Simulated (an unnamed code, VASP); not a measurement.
Two plane-wave programs on TiAl3

Contents of INCAR:

```
PREC = Accurate
ENCUT = 520
EDIFF = 1E-6
ISMEAR = 0
SIGMA = 0.15
LREAL = F
LASPH = T
NELM = 100
ALGO = Fast
ISIF = 2
LWAVE = F
LCHARG = F
GGA = PS
NBANDS = 18
```

The input KPOINTS:

```
Automatic mesh
0
Gamma
  18 18 18
```

The input POSCAR:

```
TiAl3
1.0
   -1.9077740733      1.9077740733      4.2769968076
    1.9077740733     -1.9077740733      4.2769968076
    1.9077740733      1.9077740733     -4.2769968076
Ti Al
1 3
Direct
    0.0000000000      0.0000000000      0.0000000000
    0.5087678345      0.5087678345      0.0000000000
    0.7500000000      0.2500000000      0.5000000000
    0.2500000000      0.7500000000      0.5000000000
```

Input for the unnamed code:

```yaml
crystal:
  lattice:
    - [-1.9077740733, 1.9077740733, 4.2769968076]
    - [1.9077740733, -1.9077740733, 4.2769968076]
    - [1.9077740733, 1.9077740733, -4.2769968076]
  atoms:
    - { symbol: Ti, position: [0.0, 0.0, 0.0] }
    - { symbol: Al, position: [0.5087678345, 0.5087678345, 0.0] }
    - { symbol: Al, position: [0.75, 0.25, 0.5] }
    - { symbol: Al, position: [0.25, 0.75, 0.5] }
basis:
  ecutwfc: 420
kpoints:
  mp_grid: { grid: [18, 18, 18] }
hamiltonian:
  xc: pbesol
scf:
  occupations: { method: gaussian, width: 0.15 }
output:
  forces: true
  stress: true
  eigenvalues: true
  write_density: true
  write_potential: true
  elf: true
  volumetric_format: npy
```

Alike in both runs: task single point; functional PBEsol; k mesh 18 × 18 × 18; occupations gaussian, width 0.15 eV; no spin polarisation.

|  | VASP | unnamed code |
| --- | --- | --- |
| version | VASP 6.6.1 | unnamed code |
| potentials or method | VASP PAW PBE potentials, release 64 (Ti_sv, Al) | scalar-relativistic, plane waves, PAW |
| plane-wave cutoff (eV) | 520 | 420 |
| valence electrons in the cell | 21 | 21 |

The unnamed code gave:

```
gap on the k mesh at the Fermi level (eV)                     : none
pressure (GPa)                                                : 0.1
traceless stress, the component that is largest in VASP (GPa) : -0.05
rms of the force components (eV/Å)                            : 0.114
```

Question: Which values does VASP return?

Answer: gap on the k mesh at the Fermi level (eV): none; pressure (GPa): 0.2; traceless stress, the component that is largest in VASP (GPa): -0.06; rms of the force components (eV/Å): 0.115.

VASP's potentials were made for PBE, not for PBEsol. Atom by atom the forces differ by 0.001 eV/Å (rms over components). A gap of «none» marks a metal or a gap that the smearing closes. The functional is the same, so the differences come from potentials, cutoffs and numerics.

Cost of the runs:

- unnamed code: 24 s of wall time on 1 thread of an Intel Xeon 6975P-C (Granite Rapids), started by `dft run input.yaml --threads 1 --pin off --max-ram 2560MiB --backend cpu --events-out ev --progress --plain --runs-dir out`.

Each time is that of a single run on a host shared with other jobs, which can slow it. A run may also have computed things that aren't shown. The unnamed code was a development build.
